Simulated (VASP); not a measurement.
# PdSO in VASP: single point with PBE+D3(BJ)

Aim: the single point of PdSO with PBE+D3(BJ).

Program: VASP 6.6.1. These are calculated values, not measurements. Logs are shortened: lines on timing, memory, paths and dates and some standing lists are left out, and cuts for length are marked.

## 1. The cell of the first run

The cell holds a slab with vacuum, 3 atoms: a = 2.899 Å, b = 2.899 Å, c = 20.722 Å, α = 90.00°, β = 90.00°, γ = 120.00°.

## 2. Single point, PBE+D3(BJ)

INCAR reads:

```
SYSTEM = PdSO
ALGO = Normal
DIPOL = 0.5 0.5 0.500
EDIFF = 1E-6
ENCUT = 520
GGA = PE
GGA_COMPAT = .False.
IDIPOL = 3
ISIF = 2
ISMEAR = 0
IVDW = 12
LASPH = .True.
LCHARG = .True.
LDIPOL = .True.
LELF = .True.
LREAL = .False.
LVACPOTAV = .True.
LVHAR = .True.
LWAVE = .False.
NBANDS = 18
NELM = 120
NELMDL = -8
PREC = Accurate
SIGMA = 0.05
```

KPOINTS reads:

```
k-points
0
Gamma
  15 15 1
  0 0 0
```

POSCAR reads:

```
PdSO
1.0
    2.8992058400      0.0000000000      0.0000000000
   -1.4496029200      2.5107859100      0.0000000000
    0.0000000000      0.0000000000     20.7218378245
Pd O S
1 1 1
Direct
    0.0000000000      0.0000000000      0.5000000000
    0.3333333300      0.6666666700      0.5656755894
    0.3333333300      0.6666666700      0.4343244106
```

Potentials or basis: VASP PAW PBE potentials, release 64 (Pd, O, S).

Run with:

```console
$ cat potpaw_PBE.64/Pd/POTCAR potpaw_PBE.64/O/POTCAR potpaw_PBE.64/S/POTCAR > POTCAR
$ mpirun -np 1 vasp_std > vasp.out
```

OUTCAR:

```text
SYSTEM = PdSO
   EDIFF = 1E-6
   ENCUT = 520
   GGA = PE
   ISIF = 2
   ISMEAR = 0
   IVDW = 12
   LASPH = .True.
   LREAL = .False.
   NELM = 120
   NELMDL = -8
   PREC = Accurate
 IVDW          = 12

 ion  position               nearest neighbor table
   1  0.000  0.000  0.500-   2 2.16   3 2.16   2 2.16   3 2.16   2 2.16   3 2.16
   2  0.333  0.667  0.566-   1 2.16   1 2.16   1 2.16
   3  0.333  0.667  0.434-   1 2.16   1 2.16   1 2.16

  LATTYP: Found a hexagonal cell.
 ALAT       =     2.8992058400
 C/A-ratio  =     7.1474186271

  Lattice vectors:

 A1 = (   2.8992058400,   0.0000000000,   0.0000000000)
 A2 = (  -1.4496029200,   2.5107859100,   0.0000000000)
 A3 = (   0.0000000000,   0.0000000000,  20.7218378245)

Analysis of symmetry for initial positions (statically):
=====================================================================
 Subroutine PRICEL returns:
 Original cell was already a primitive cell.

 Routine SETGRP: Setting up the symmetry group for a
 hexagonal supercell.

 Subroutine GETGRP returns: Found  6 space group operations
 (whereof  6 operations were pure point group operations)
 out of a pool of 24 trial point group operations.

The static configuration has the point symmetry C_3v.

Analysis of symmetry for dynamics (positions and initial velocities):
=====================================================================
 Subroutine PRICEL returns:
 Original cell was already a primitive cell.

 Routine SETGRP: Setting up the symmetry group for a
 hexagonal supercell.

 Subroutine GETGRP returns: Found  6 space group operations
 (whereof  6 operations were pure point group operations)
 out of a pool of 24 trial point group operations.

The dynamic configuration has the point symmetry C_3v.

 Subroutine INISYM returns: Found  6 space group operations
 (whereof  6 operations are pure point group operations),
 and found     1 'primitive' translations

----------------------------------------------------------------------------------------

                                     Primitive cell

  volume of cell :     150.8402

  direct lattice vectors                    reciprocal lattice vectors
     2.899205840  0.000000000  0.000000000     0.344922043  0.199140834  0.000000000
    -1.449602920  2.510785910  0.000000000     0.000000000  0.398281668  0.000000000
     0.000000000  0.000000000 20.721837824     0.000000000  0.000000000  0.048258268

  length of vectors
     2.899205840  2.899205842 20.721837824     0.398281668  0.398281668  0.048258268

  position of ions in fractional coordinates (direct lattice)
     0.000000000  0.000000000  0.500000000
     0.333333330  0.666666670  0.565675589
     0.333333330  0.666666670  0.434324411

  ion indices of the primitive-cell ions
   primitive index   ion index
                 1           1
                 2           2
                 3           3

----------------------------------------------------------------------------------------

 KPOINTS: k-points

Automatic generation of k-mesh.
 Grid dimensions read from file:
 generate k-points for:   15   15    1

 Generating k-lattice:

  Cartesian coordinates                     Fractional coordinates (reciprocal lattice)
     0.022994803  0.013276056  0.000000000     0.066666667 -0.000000000  0.000000000
     0.000000000  0.026552111  0.000000000     0.000000000  0.066666667  0.000000000
     0.000000000  0.000000000  0.048258268     0.000000000  0.000000000  1.000000000

  Length of vectors
     0.026552111  0.026552111  0.048258268

  Shift w.r.t. Gamma in fractional coordinates (k-lattice)
     0.000000000  0.000000000  0.000000000

 Subroutine IBZKPT returns following result:
 ===========================================

 Found     27 irreducible k-points:

 Following reciprocal coordinates:
            Coordinates               Weight
  0.000000  0.000000  0.000000      1.000000
  0.066667 -0.000000  0.000000      6.000000
  0.133333  0.000000  0.000000      6.000000
  0.200000 -0.000000  0.000000      6.000000
  0.266667  0.000000  0.000000      6.000000
  0.333333 -0.000000  0.000000      6.000000
[... 16 lines left out ...]
  0.333333  0.200000  0.000000     12.000000
  0.400000  0.200000  0.000000      6.000000
 [... further k-points ...]
   k-points           NKPTS =     27   k-points in BZ     NKDIM =     27   number of bands    NBANDS=     18
   number of dos      NEDOS =    301   number of ions     NIONS =      3
   total plane-waves  NPLWV =  92160
   dimension x,y,z NGX =    24 NGY =   24 NGZ =  160
   dimension x,y,z NGXF=    48 NGYF=   48 NGZF=  320
   ions per type =               1   1   1
   NGX,Y,Z   is equivalent  to a cutoff of  13.76, 13.76, 12.84 a.u.
   NGXF,Y,Z  is equivalent  to a cutoff of  27.52, 27.52, 25.67 a.u.
 SYSTEM =  PdSO
   PREC   = accura    normal or accurate (medium, high low for compatibility)
   ISTART =      0    job   : 0-new  1-cont  2-samecut
   ICHARG =      2    charge: 1-file 2-atom 10-const
   ISPIN  =      1    spin polarized calculation?
   LNONCOLLINEAR =      F non collinear calculations
   LSORBIT =      F    spin-orbit coupling
   LASPH  =      T    aspherical Exc in radial PAW
   ENCUT  =  520.0 eV  38.22 Ry    6.18 a.u.   5.39  5.39 38.53*2*pi/ulx,y,z
   NELM   =    120;   NELMIN=  2; NELMDL= -8     # of ELM steps
   EDIFF  = 0.1E-05   stopping-criterion for ELM
   LREAL  =      F    real-space projection
   EDIFFG = 0.1E-04   stopping-criterion for IOM
   NSW    =      0    number of steps for IOM
   IBRION =     -1    ionic relax: 0-MD 1-quasi-New 2-CG
   NFREE  =      0    steps in history (QN), initial steepest desc. (CG)
   ISIF   =      2    stress and relaxation
   ISYM   =      2    0-nonsym 1-usesym 2-fastsym
   POTIM  = 0.5000    time-step for ionic-motion
   TEBEG  =    0.0;   TEEND  =   0.0 temperature during run
   PSTRESS=    0.0 pullay stress
   NELECT =      22.0000    total number of electrons
   NUPDOWN=      -1.0000    fix difference up-down
   EMIN   =  10.00;   EMAX   =-10.00  energy-range for DOS
   EFERMI =   0.00;   METHOD = LEGACY
   ISMEAR =     0;   SIGMA  =   0.05  broadening in eV -4-tet -1-fermi 0-gaus
   EFERMI_NEDOS =   21; number of points for ismear=-14 and -15
   IALGO  =     38    algorithm
   IMIX   =      4    mixing-type and parameters
     AMIX     =   0.40;   BMIX     =  1.00
     AMIX_MAG =   1.60;   BMIX_MAG =  1.00
  volume/ion in A,a.u.               =      50.28       339.31
  Fermi-wavevector in a.u.,A,eV,Ry     =   0.861741  1.628454 10.103652  0.742597
  Thomas-Fermi vector in A             =   1.979440
   LORBIT       =      0    0 simple, 1 ext, 2 COOP (PROOUT), +10 PAW based schemes
   GGA     = PE    functional components
   LHFCALC =     F    Hartree Fock is set to
   AEXX    =    0.0000 exact exchange contribution
   IVDW    =    12    specifies the selected vdW correction
   LEPSILON=     F    determine dielectric tensor
   LRPA    =     F    only Hartree local field effects (RPA)
 non-spin polarized calculation
 Gauss-broadening in eV      SIGMA  =   0.05
  energy-cutoff  :      520.00
  volume of cell :      150.84
 maximum number of plane-waves:      4119
 NGX is ok and might be reduce to    24
   NGX = 11   NGY = 11   NGZ = 77

 dipolmoment           0.000000      0.000000     -0.000010 electrons x Angstroem

 number of electron      22.0000003 magnetization

 dipolmoment           0.000000      0.000000      0.150940 electrons x Angstroem

 Free energy of the ion-electron system (eV)
  ---------------------------------------------------
  ext. energy  EPLUGINS =         0.00000000
  ---------------------------------------------------
  free energy    TOTEN  =       -12.07108776 eV

  energy without entropy =      -12.06721171  energy(sigma->0) =      -12.06914974

 E-fermi :  -2.8320     XC(G=0):  -3.4996

 val. band max:       -2.8704813345   @ k =   0.1333   0.0667   0.0000
 cond. band min:      -2.7970570014   @ k =   0.1333   0.0000   0.0000
 fundamental gap:      0.0734243330
 Fermi energy:        -2.8320016978

 k-point     1 :       0.0000    0.0000    0.0000
  band No.  band energies     occupation
      1     -20.8333      2.00000
      2     -19.1873      2.00000
      3     -10.9626      2.00000
      4      -8.9100      2.00000
      5      -8.9100      2.00000
      6      -7.7156      2.00000
[... 10 lines left out ...]
     17       4.3890      0.00000
     18       5.1691      0.00000

 k-point     2 :       0.0667   -0.0000    0.0000
  band No.  band energies     occupation
      1     -20.7863      2.00000
      2     -19.1433      2.00000
      3     -10.8969      2.00000
      4      -8.9930      2.00000
      5      -8.8606      2.00000
      6      -7.7986      2.00000
[... 10 lines left out ...]
     17       4.5079      0.00000
     18       5.3046      0.00000

 k-point     3 :       0.1333    0.0000    0.0000
  band No.  band energies     occupation
      1     -20.6562      2.00000
      2     -19.0086      2.00000
      3     -10.7400      2.00000
      4      -9.1881      2.00000
      5      -8.7529      2.00000
      6      -7.9813      2.00000
[... 10 lines left out ...]
     17       4.8374      0.00000
     18       5.6450      0.00000

 k-point     4 :       0.2000   -0.0000    0.0000
  band No.  band energies     occupation
      1     -20.4740      2.00000
      2     -18.7780      2.00000
      3     -10.6455      2.00000
      4      -9.3429      2.00000
      5      -8.7189      2.00000
      6      -8.1367      2.00000
[... 375 lines left out ...]
      4      -9.8796      2.00000
      5      -8.6506      2.00000
      6      -8.0199      2.00000
[... 10 lines left out ...]
     17       6.5864      0.00000
     18       7.1190      0.00000

 k-point    23 :       0.3333    0.2000    0.0000
  band No.  band energies     occupation
      1     -19.8919      2.00000
      2     -17.3538      2.00000
      3     -11.4389      2.00000
      4      -9.9317      2.00000
      5      -8.9670      2.00000
      6      -7.5991      2.00000
[... 10 lines left out ...]
     17       7.0781      0.00000
     18       7.4510      0.00000

 k-point    24 :       0.4000    0.2000    0.0000
  band No.  band energies     occupation
      1     -19.8671      2.00000
      2     -17.2489      2.00000
      3     -11.5220      2.00000
      4      -9.9065      2.00000
      5      -9.1389      2.00000
      6      -7.4902      2.00000
[... 10 lines left out ...]
     17       7.1040      0.00000
     18       7.8867      0.00000

 [... further k-points ...]

------------------------ aborting loop because EDIFF is reached ----------------------------------------

 Edisp (eV)   -0.74073

 E8    (eV) :    -0.3054

  FORCE on cell =-STRESS in cart. coord.  units (eV):
  Direction    XX          YY          ZZ          XY          YZ          ZX
  --------------------------------------------------------------------------------------
  -------------------------------------------------------------------------------------
  Total       9.64191     9.64191     5.38533     0.00000    -0.00000     0.00000
  in kB     102.41338   102.41338    57.20127     0.00000    -0.00000     0.00000
  external pressure =       87.34 kB  Pullay stress =        0.00 kB

 VOLUME and BASIS-vectors are now :
 -----------------------------------------------------------------------------
  energy-cutoff  :      520.00
  volume of cell :      150.84
      direct lattice vectors                 reciprocal lattice vectors
     2.899205840  0.000000000  0.000000000     0.344922043  0.199140834  0.000000000
    -1.449602920  2.510785910  0.000000000     0.000000000  0.398281668  0.000000000
     0.000000000  0.000000000 20.721837824     0.000000000  0.000000000  0.048258268

 POSITION                                       TOTAL-FORCE (eV/Angst)
 -----------------------------------------------------------------------------------
      0.00000      0.00000     10.36092         0.000000      0.000000      3.787874
     -0.00000      1.67386     11.72184         0.000000     -0.000000      0.093500
     -0.00000      1.67386      9.00000        -0.000000      0.000000     -3.881375
 -----------------------------------------------------------------------------------
    total drift:                                0.000024     -0.000014     -0.000026

  FREE ENERGIE OF THE ION-ELECTRON SYSTEM (eV)
  ---------------------------------------------------
  free  energy   TOTEN  =       -12.8118141688 eV

  energy  without entropy=      -12.8079381108  energy(sigma->0) =      -12.80987614

 vacuum level on the upper side and lower side of the slab         5.456         1.703
```

Wall time 2.2 min (1 thread of Intel Xeon 8481C, shared host); peak memory 0.33 GiB.

Results:

- Free energy: -12.8118 eV
- Largest force: 3.881 eV/Å
- Band gap on the k mesh: zero (bands 11 and 12 overlap by 0.15 eV)
- Dispersion energy per atom: -0.247 eV

Forces in eV/Å, atoms in the order of the input:
```
Pd   0.000  0.000  3.788
O    0.000  0.000  0.093
S    0.000  0.000 -3.881
```

The gap in the log of VASP goes by the Fermi energy; the results here count the filled bands.